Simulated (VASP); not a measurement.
Runs of VASP 6.6.1 on SiC. The structure is that of space group I-4m2 (No. 119), or close to it. The cells are those of the table. 

```csv
cell,gap on the mesh (eV),pressure (GPa)
"a = 3.165, b = 3.132, c = 3.000 Å, angles 62.1, 61.0, 56.9°, 2 atoms",0.72,-0.1
"a = 3.167, b = 3.068, c = 3.060 Å, angles 62.2, 59.0, 58.8°, 2 atoms",0.71,-0.2
"a = 3.236, b = 3.043, c = 3.026 Å, angles 64.5, 58.0, 57.5°, 2 atoms",0.14,-0.3
"a = 3.095, b = 3.159, c = 3.040 Å, angles 59.9, 62.0, 58.1°, 2 atoms",(b),-0.2
"a = 3.221, b = 3.074, c = 3.008 Å, angles 64.0, 59.0, 57.0°, 2 atoms",(a),-0.3
```

Alike in all rows: task single point; level PBE; potentials or basis VASP PAW PBE potentials, release 64 (Si, C); no spin polarisation; k mesh 10 × 10 × 10; cutoff (eV) 600; smearing gaussian 0.05 eV.

Fill in the values left out.

(a) 0.25; (b) 0.77.

Caveats: semilocal functionals underestimate gaps, and a narrow one can read as zero; the stress differs along the axes, from -19 to 11 GPa (at least some runs); the stress differs along the axes, from -6 to 10 GPa (at least some runs); the stress differs along the axes, from -11 to 17 GPa (at least some runs); the stress differs along the axes, from -10 to 9 GPa (at least some runs); the stress differs along the axes, from -16 to 16 GPa (at least some runs).

A k mesh can miss the band edges.

Run times: 5 timed runs behind this (PBE single point; inputs of 2 atoms) took 56 to 90 s of wall time each (median 83 s), on one MPI rank of Intel Xeon 8259CL. Launch command: `mpirun -np 1 vasp_std > vasp.out`. The hosts were shared, so the times are rough.
